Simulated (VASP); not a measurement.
# MgSe (P6_3mc) in VASP: a series of runs

The runs below take MgSe through single point, with PBEsol.

Everything below comes from runs of VASP 6.6.1. Logs are shortened: lines on timing, memory, paths and dates and some standing lists are left out, and cuts for length are marked.

## Step 1: The cell of the first run

The structure is hexagonal, space group P6_3mc (No. 186). Conventional cell: a = 4.113 Å, b = 4.113 Å, c = 7.140 Å, α = 90.00°, β = 90.00°, γ = 120.00°. Mg (site symmetry 3m) has 4 Se at 2.46 to 2.92 Å within 3.2 Å. Within 3.2 Å of Se (site symmetry 3m) lie 4 Mg at 2.46 to 2.92 Å.

## Step 2: Single point, PBEsol

The input, INCAR:

```
SYSTEM = MgSe
ALGO = Normal
EDIFF = 1E-6
ENCUT = 600
GGA = PS
GGA_COMPAT = .False.
ISIF = 2
ISMEAR = 0
LASPH = .True.
LCHARG = .True.
LELF = .True.
LREAL = .False.
LVHAR = .True.
LWAVE = .False.
NBANDS = 16
NELM = 120
PREC = Accurate
SIGMA = 0.05
```

The input, KPOINTS:

```
k-points
0
Gamma
  6 6 4
  0 0 0
```

The input, POSCAR:

```
MgSe
1.0
    4.1131937775      0.0000000000      0.0000000000
   -2.0565968888      3.5621303020      0.0000000000
    0.0000000000      0.0000000000      7.1400930784
Mg Se
2 2
Direct
    0.6666666667      0.3333333333      0.4681238471
    0.3333333333      0.6666666667      0.9681238471
    0.6666666667      0.3333333333      0.8773908112
    0.3333333333      0.6666666667      0.3773908112
```

Potentials or basis: VASP PAW PBE potentials, release 64 (Mg, Se).

The run is started by

```
cat potpaw_PBE.64/Mg/POTCAR potpaw_PBE.64/Se/POTCAR > POTCAR
mpirun -np 1 vasp_std > vasp.out
```

OUTCAR:

```text
SYSTEM = MgSe
   EDIFF = 1E-6
   ENCUT = 600
   GGA = PS
   ISIF = 2
   ISMEAR = 0
   LASPH = .True.
   LREAL = .False.
   NELM = 120
   PREC = Accurate

 ion  position               nearest neighbor table
   1  0.667  0.333  0.468-   4 2.46   4 2.46   4 2.46   3 2.92
   2  0.333  0.667  0.968-   3 2.46   3 2.46   3 2.46   4 2.92
   3  0.667  0.333  0.877-   2 2.46   2 2.46   2 2.46   1 2.92
   4  0.333  0.667  0.377-   1 2.46   1 2.46   1 2.46   2 2.92

  LATTYP: Found a hexagonal cell.
 ALAT       =     4.1131937775
 C/A-ratio  =     1.7359000000

  Lattice vectors:

 A1 = (   4.1131937775,   0.0000000000,   0.0000000000)
 A2 = (  -2.0565968888,   3.5621303020,   0.0000000000)
 A3 = (   0.0000000000,   0.0000000000,   7.1400930784)

Analysis of symmetry for initial positions (statically):
=====================================================================
 Subroutine PRICEL returns:
 Original cell was already a primitive cell.

 Routine SETGRP: Setting up the symmetry group for a
 hexagonal supercell.

 Subroutine GETGRP returns: Found 12 space group operations
 (whereof  6 operations were pure point group operations)
 out of a pool of 24 trial point group operations.

The static configuration has the point symmetry C_3v.
 The point group associated with its full space group is C_6v.

Analysis of symmetry for dynamics (positions and initial velocities):
=====================================================================
 Subroutine PRICEL returns:
 Original cell was already a primitive cell.

 Routine SETGRP: Setting up the symmetry group for a
 hexagonal supercell.

 Subroutine GETGRP returns: Found 12 space group operations
 (whereof  6 operations were pure point group operations)
 out of a pool of 24 trial point group operations.

The dynamic configuration has the point symmetry C_3v.
 The point group associated with its full space group is C_6v.

 Subroutine INISYM returns: Found 12 space group operations
 (whereof  6 operations are pure point group operations),
 and found     1 'primitive' translations

----------------------------------------------------------------------------------------

                                     Primitive cell

  volume of cell :     104.6147

  direct lattice vectors                    reciprocal lattice vectors
     4.113193778  0.000000000  0.000000000     0.243120080  0.140365444  0.000000000
    -2.056596889  3.562130302  0.000000000     0.000000000  0.280730887  0.000000000
     0.000000000  0.000000000  7.140093078     0.000000000  0.000000000  0.140054197

  length of vectors
     4.113193778  4.113193778  7.140093078     0.280730887  0.280730887  0.140054197

  position of ions in fractional coordinates (direct lattice)
     0.666666667  0.333333333  0.468123847
     0.333333333  0.666666667  0.968123847
     0.666666667  0.333333333  0.877390811
     0.333333333  0.666666667  0.377390811

  ion indices of the primitive-cell ions
   primitive index   ion index
                 1           1
                 2           2
                 3           3
                 4           4

----------------------------------------------------------------------------------------

 KPOINTS: k-points

Automatic generation of k-mesh.
 Grid dimensions read from file:
 generate k-points for:    6    6    4

 Generating k-lattice:

  Cartesian coordinates                     Fractional coordinates (reciprocal lattice)
     0.040520013  0.023394241  0.000000000     0.166666667 -0.000000000  0.000000000
     0.000000000  0.046788481  0.000000000     0.000000000  0.166666667  0.000000000
     0.000000000  0.000000000  0.035013549     0.000000000  0.000000000  0.250000000

  Length of vectors
     0.046788481  0.046788481  0.035013549

  Shift w.r.t. Gamma in fractional coordinates (k-lattice)
     0.000000000  0.000000000  0.000000000

 Subroutine IBZKPT returns following result:
 ===========================================

 Found     21 irreducible k-points:

 Following reciprocal coordinates:
            Coordinates               Weight
  0.000000  0.000000  0.000000      1.000000
  0.166667 -0.000000  0.000000      6.000000
  0.333333  0.000000  0.000000      6.000000
  0.500000 -0.000000  0.000000      3.000000
  0.166667  0.166667  0.000000      6.000000
  0.333333  0.166667  0.000000     12.000000
[... 13 lines left out ...]
  0.333333  0.166667  0.500000     12.000000
  0.333333  0.333333  0.500000      2.000000
   k-points           NKPTS =     21   k-points in BZ     NKDIM =     21   number of bands    NBANDS=     16
   number of dos      NEDOS =    301   number of ions     NIONS =      4
   total plane-waves  NPLWV =  77760
   dimension x,y,z NGX =    36 NGY =   36 NGZ =   60
   dimension x,y,z NGXF=    72 NGYF=   72 NGZF=  120
   ions per type =               2   2
   NGX,Y,Z   is equivalent  to a cutoff of  14.55, 14.55, 13.97 a.u.
   NGXF,Y,Z  is equivalent  to a cutoff of  29.10, 29.10, 27.94 a.u.
 SYSTEM =  MgSe
   PREC   = accura    normal or accurate (medium, high low for compatibility)
   ISTART =      0    job   : 0-new  1-cont  2-samecut
   ICHARG =      2    charge: 1-file 2-atom 10-const
   ISPIN  =      1    spin polarized calculation?
   LNONCOLLINEAR =      F non collinear calculations
   LSORBIT =      F    spin-orbit coupling
   LASPH  =      T    aspherical Exc in radial PAW
   ENCUT  =  600.0 eV  44.10 Ry    6.64 a.u.   8.22  8.22 14.26*2*pi/ulx,y,z
   NELM   =    120;   NELMIN=  2; NELMDL= -5     # of ELM steps
   EDIFF  = 0.1E-05   stopping-criterion for ELM
   LREAL  =      F    real-space projection
   EDIFFG = 0.1E-04   stopping-criterion for IOM
   NSW    =      0    number of steps for IOM
   IBRION =     -1    ionic relax: 0-MD 1-quasi-New 2-CG
   NFREE  =      0    steps in history (QN), initial steepest desc. (CG)
   ISIF   =      2    stress and relaxation
   ISYM   =      2    0-nonsym 1-usesym 2-fastsym
   POTIM  = 0.5000    time-step for ionic-motion
   TEBEG  =    0.0;   TEEND  =   0.0 temperature during run
   PSTRESS=    0.0 pullay stress
   NELECT =      16.0000    total number of electrons
   NUPDOWN=      -1.0000    fix difference up-down
   EMIN   =  10.00;   EMAX   =-10.00  energy-range for DOS
   EFERMI =   0.00;   METHOD = LEGACY
   ISMEAR =     0;   SIGMA  =   0.05  broadening in eV -4-tet -1-fermi 0-gaus
   EFERMI_NEDOS =   21; number of points for ismear=-14 and -15
   IALGO  =     38    algorithm
   IMIX   =      4    mixing-type and parameters
     AMIX     =   0.40;   BMIX     =  1.00
     AMIX_MAG =   1.60;   BMIX_MAG =  1.00
  volume/ion in A,a.u.               =      26.15       176.49
  Fermi-wavevector in a.u.,A,eV,Ry     =   0.875489  1.654434 10.428600  0.766480
  Thomas-Fermi vector in A             =   1.995167
   LORBIT       =      0    0 simple, 1 ext, 2 COOP (PROOUT), +10 PAW based schemes
   GGA     = PS    functional components
   LHFCALC =     F    Hartree Fock is set to
   AEXX    =    0.0000 exact exchange contribution
   IVDW    =     0    specifies the selected vdW correction
   LEPSILON=     F    determine dielectric tensor
   LRPA    =     F    only Hartree local field effects (RPA)
 non-spin polarized calculation
 Gauss-broadening in eV      SIGMA  =   0.05
  energy-cutoff  :      600.00
  volume of cell :      104.61
 maximum number of plane-waves:      3540
 NGX is ok and might be reduce to    36
   NGX = 17   NGY = 17   NGZ = 29

 number of electron      16.0000001 magnetization

 Free energy of the ion-electron system (eV)
  ---------------------------------------------------
  ext. energy  EPLUGINS =         0.00000000
  ---------------------------------------------------
  free energy    TOTEN  =       -15.65201546 eV

  energy without entropy =      -15.65201546  energy(sigma->0) =      -15.65201546

 E-fermi :   0.9755     XC(G=0):  -8.3462

 val. band max:        0.7481114685   @ k =   0.0000   0.0000   0.0000
 cond. band min:       3.1876930174   @ k =   0.0000   0.0000   0.0000
 fundamental gap:      2.4395815489
 Fermi energy:         0.9754749030

 k-point     1 :       0.0000    0.0000    0.0000
  band No.  band energies     occupation
      1     -11.0969      2.00000
      2     -10.6433      2.00000
      3      -2.4214      2.00000
      4       0.1761      2.00000
      5       0.1761      2.00000
      6       0.4830      2.00000
[... 8 lines left out ...]
     15       8.3587      0.00000
     16       9.1964      0.00000

 k-point     2 :       0.1667   -0.0000    0.0000
  band No.  band energies     occupation
      1     -10.9711      2.00000
      2     -10.5598      2.00000
      3      -2.1995      2.00000
      4      -0.7473      2.00000
      5      -0.4918      2.00000
      6      -0.0471      2.00000
[... 8 lines left out ...]
     15       8.2497      0.00000
     16       8.9803      0.00000

 k-point     3 :       0.3333    0.0000    0.0000
  band No.  band energies     occupation
      1     -10.6795      2.00000
      2     -10.3978      2.00000
      3      -2.1178      2.00000
      4      -1.7612      2.00000
      5      -1.4731      2.00000
      6      -0.4034      2.00000
[... 8 lines left out ...]
     15       8.6289      0.00000
     16       9.9593      0.00000

 k-point     4 :       0.5000   -0.0000    0.0000
  band No.  band energies     occupation
      1     -10.4904      2.00000
      2     -10.3392      2.00000
      3      -2.6262      2.00000
      4      -2.2240      2.00000
      5      -0.9711      2.00000
      6      -0.5553      2.00000
[... 8 lines left out ...]
     15       8.4348      0.00000
     16      10.3409      0.00000

 k-point     5 :       0.1667    0.1667    0.0000
  band No.  band energies     occupation
      1     -10.7602      2.00000
      2     -10.4361      2.00000
      3      -1.8520      2.00000
      4      -1.5196      2.00000
      5      -1.4179      2.00000
      6      -0.4677      2.00000
[... 8 lines left out ...]
     15       8.9625      0.00000
     16       8.9829      0.00000

 k-point     6 :       0.3333    0.1667    0.0000
  band No.  band energies     occupation
      1     -10.4981      2.00000
      2     -10.3349      2.00000
      3      -2.3354      2.00000
      4      -2.0365      2.00000
      5      -1.0916      2.00000
      6      -0.9690      2.00000
[... 8 lines left out ...]
     15       8.8100      0.00000
     16       9.9805      0.00000
[... 210 lines left out ...]
 k-point    18 :       0.5000   -0.0000    0.5000
  band No.  band energies     occupation
      1     -10.4142      2.00000
      2     -10.4142      2.00000
      3      -2.6167      2.00000
      4      -2.6167      2.00000
      5      -0.2943      2.00000
      6      -0.2943      2.00000
[... 8 lines left out ...]
     15       9.4455      0.00000
     16       9.4455      0.00000

 k-point    19 :       0.1667    0.1667    0.5000
  band No.  band energies     occupation
      1     -10.6037      2.00000
      2     -10.6037      2.00000
      3      -1.8332      2.00000
      4      -1.8332      2.00000
      5      -0.4360      2.00000
      6      -0.4360      2.00000
[... 8 lines left out ...]
     15       9.0256      0.00000
     16       9.0256      0.00000

 k-point    20 :       0.3333    0.1667    0.5000
  band No.  band energies     occupation
      1     -10.4163      2.00000
      2     -10.4163      2.00000
      3      -2.3810      2.00000
      4      -2.3810      2.00000
      5      -0.8810      2.00000
      6      -0.8810      2.00000
[... 8 lines left out ...]
     15       9.5242      0.00000
     16       9.5242      0.00000

 k-point    21 :       0.3333    0.3333    0.5000
  band No.  band energies     occupation
      1     -10.3516      2.00000
      2     -10.3516      2.00000
      3      -2.2220      2.00000
      4      -2.2220      2.00000
      5      -1.5529      2.00000
      6      -1.5529      2.00000
[... 8 lines left out ...]
     15       9.2681      0.00000
     16       9.2681      0.00000

------------------------ aborting loop because EDIFF is reached ----------------------------------------

  FORCE on cell =-STRESS in cart. coord.  units (eV):
  Direction    XX          YY          ZZ          XY          YZ          ZX
  --------------------------------------------------------------------------------------
  -------------------------------------------------------------------------------------
  Total        3.4693102      3.4693102     -2.6693081     -0.0000000      0.0000000      0.0000000
  in kB       53.1325752     53.1325752    -40.8805226     -0.0000000      0.0000000      0.0000000
  external PRESSURE =      21.7948759 kB  Pullay stress =       0.0000000 kB

 VOLUME and BASIS-vectors are now :
 -----------------------------------------------------------------------------
  energy-cutoff  :      600.00
  volume of cell :      104.61
      direct lattice vectors                 reciprocal lattice vectors
     4.113193778  0.000000000  0.000000000     0.243120080  0.140365444  0.000000000
    -2.056596889  3.562130302  0.000000000     0.000000000  0.280730887  0.000000000
     0.000000000  0.000000000  7.140093078     0.000000000  0.000000000  0.140054197

 POSITION                                       TOTAL-FORCE (eV/Angst)
 -----------------------------------------------------------------------------------
      2.05660      1.18738      3.34245         0.000000      0.000000      0.835537
     -0.00000      2.37475      6.91249         0.000000      0.000000      0.835537
      2.05660      1.18738      6.26465        -0.000000      0.000000     -0.835537
     -0.00000      2.37475      2.69461         0.000000     -0.000000     -0.835537
 -----------------------------------------------------------------------------------
    total drift:                               -0.000000      0.000000      0.000493

  FREE ENERGIE OF THE ION-ELECTRON SYSTEM (eV)
  ---------------------------------------------------
  free  energy   TOTEN  =       -15.6520154588 eV

  energy  without entropy=      -15.6520154588  energy(sigma->0) =      -15.65201546
```

Wall time 23 s (1 thread of Intel Xeon 6975P-C (Granite Rapids), shared host); peak memory 0.27 GiB.

Results:

- Free energy: -15.6520 eV
- Pressure: 2.2 GPa
- Largest force: 0.836 eV/Å
- Band gap on the k mesh: 2.44 eV

Forces on the atoms (eV/Å):
```
Mg   0.000  0.000  0.836
Mg   0.000  0.000  0.836
Se   0.000  0.000 -0.836
Se   0.000  0.000 -0.836
```

Caveat: the cell differs from its parent crystal (atoms shifted along a free coordinate, c/a of the conventional cell at fixed volume 1.7359); the stress differs along the axes, from -4 to 5 GPa; the PAW data sets were made with another functional, which shifts forces and pressure a little.

## Step 3: Single point, PBEsol

The input, INCAR:

```
SYSTEM = MgSe
PREC = Accurate
ENCUT = 600
EDIFF = 1E-6
ISMEAR = 0
SIGMA = 0.05
LREAL = .FALSE.
LASPH = .TRUE.
NELM = 120
ALGO = Normal
ISIF = 2
LWAVE = .FALSE.
LCHARG = .FALSE.
GGA = PS
NBANDS = 16
GGA_COMPAT = .FALSE.
```

The input, KPOINTS:

```
Automatic mesh
0
G
  6 6 4
  0 0 0
```

The input, POSCAR:

```
MgSe
1.0
    4.3390439279      0.0000000000      0.0000000000
   -2.1695219639      3.7577222697      0.0000000000
    0.0000000000      0.0000000000      6.4161442561
Mg Se
2 2
Direct
    0.6666666667      0.3333333333      0.5270945305
    0.3333333333      0.6666666667      1.0270945305
    0.6666666667      0.3333333333      0.8773908112
    0.3333333333      0.6666666667      0.3773908112
```

Potentials or basis: VASP PAW PBE potentials, release 64 (Mg, Se).

The run is started by

```
cat potpaw_PBE.64/Mg/POTCAR potpaw_PBE.64/Se/POTCAR > POTCAR
mpirun -np 1 vasp_std > vasp.out
```

Wall time 22 s (1 thread of Intel Xeon 6975P-C (Granite Rapids), shared host); peak memory 0.25 GiB.

Results (log left out):

- Free energy: -15.2714 eV
- Pressure: 3.3 GPa
- Largest force: 2.785 eV/Å
- Band gap on the k mesh: 2.58 eV

Forces in eV/Å, atoms in the order of the input:
```
Mg   0.000  0.000 -2.785
Mg   0.000  0.000 -2.785
Se   0.000  0.000  2.785
Se   0.000  0.000  2.785
```

Stress tensor (GPa, compression positive):
```
-3.48  0.00  0.00
 0.00 -3.48  0.00
 0.00  0.00 16.97
```

Levels at points of the mesh, in eV from the valence-band top:
| k point | band 6 | band 7 | band 8 | band 9 | band 10 | band 11 |
| --- | --- | --- | --- | --- | --- | --- |
| (0.00, 0.00, 0.00) | -0.09 | 0.00 | 0.00 | 2.58 | 3.64 | 6.54 |
| (0.50, 0.00, 0.00) | -1.32 | -1.18 | -0.23 | 3.96 | 4.85 | 5.10 |
| (0.00, 0.00, 0.50) | -0.33 | -0.33 | -0.33 | 4.03 | 4.03 | 6.69 |
| (0.50, 0.00, 0.50) | -0.85 | -0.78 | -0.78 | 4.04 | 4.04 | 5.93 |

Caveat: the cell differs from its parent crystal (atoms shifted along a free coordinate, c/a of the conventional cell at fixed volume 1.4787); the stress differs along the axes, from -3 to 17 GPa; the PAW data sets were made with another functional, which shifts forces and pressure a little.

## Step 4: Single point, PBEsol (26.15 Å³/atom, c/a of the conventional cell at fixed volume 1.6716)

The input, INCAR:

```
PREC = Accurate ; ENCUT = 600
EDIFF = 1E-6 ; ISMEAR = 0
SIGMA = 0.05 ; LREAL = False
LASPH = True ; NELM = 120
ALGO = Normal ; ISIF = 2
LWAVE = False ; LCHARG = False
GGA = PS ; NBANDS = 16
GGA_COMPAT = False
```

The input, KPOINTS:

```
regular mesh
0
Gamma
  6 6 4
```

The input, POSCAR:

```
MgSe
1.0
    4.1652712019      0.0000000000      0.0000000000
   -2.0826356009      3.6072306745      0.0000000000
    0.0000000000      0.0000000000      6.9626673410
Mg Se
2 2
Direct
    0.6666666667      0.3333333333      0.4976091888
    0.3333333333      0.6666666667      0.9976091888
    0.6666666667      0.3333333333      0.8773908112
    0.3333333333      0.6666666667      0.3773908112
```

The run is started by

```
cat potpaw_PBE.64/Mg/POTCAR potpaw_PBE.64/Se/POTCAR > POTCAR
mpirun -np 1 vasp_std > vasp.out
```

Wall time 18 s (1 thread of Intel Xeon 6975P-C (Granite Rapids), shared host); peak memory 0.25 GiB.

It converged, with:

| Property | Result |
| --- | --- |
| Free energy | -16.0073 eV |
| Pressure | 0.1 GPa |
| Largest force | 0.242 eV/Å |
| Band gap on the k mesh | 2.56 eV |

Forces on the atoms (eV/Å):
```
Mg   0.000  0.000  0.242
Mg   0.000  0.000  0.242
Se   0.000  0.000 -0.242
Se   0.000  0.000 -0.242
```

Stress tensor (GPa, compression positive):
```
 1.18  0.00  0.00
 0.00  1.18  0.00
 0.00  0.00 -1.92
```

Levels at points of the mesh, in eV from the valence-band top:
| k point | band 6 | band 7 | band 8 | band 9 | band 10 | band 11 |
| --- | --- | --- | --- | --- | --- | --- |
| (0.00, 0.00, 0.00) | -0.02 | 0.00 | 0.00 | 2.56 | 4.04 | 6.91 |
| (0.50, 0.00, 0.00) | -1.12 | -0.91 | -0.42 | 4.20 | 4.54 | 5.01 |
| (0.00, 0.00, 0.50) | -0.20 | -0.20 | -0.20 | 4.19 | 4.19 | 6.81 |
| (0.50, 0.00, 0.50) | -0.86 | -0.81 | -0.81 | 3.93 | 3.93 | 5.48 |

Caveat: the cell differs from its parent crystal (c/a of the conventional cell at fixed volume 1.6716); the PAW data sets were made with another functional, which shifts forces and pressure a little.

## Step 5: Overview

```csv
cell,gap on the mesh (eV),pressure (GPa),largest force (eV/Å)
"a = 4.113, b = 4.113, c = 7.140 Å, angles 90.0, 90.0, 120.0°, 4 atoms, atomic positions A",2.44,2.2,0.84
"a = 4.339, b = 4.339, c = 6.416 Å, angles 90.0, 90.0, 120.0°, 4 atoms, atomic positions B",2.58,3.3,2.79
"a = 4.165, b = 4.165, c = 6.963 Å, angles 90.0, 90.0, 120.0°, 4 atoms, atomic positions C",2.56,0.1,0.24
```

Alike in all rows: task single point; level PBEsol; potentials or basis VASP PAW PBE potentials, release 64 (Mg, Se); no spin polarisation; k mesh 6 × 6 × 4; cutoff (eV) 600; smearing gaussian 0.05 eV.

Caveats: the PAW data sets were made with another functional, which shifts forces and pressure a little; the stress differs along the axes, from -4 to 5 GPa (at least some runs); the stress differs along the axes, from -3 to 17 GPa (at least some runs).

Absolute energies hang on the potentials; compare differences alone.
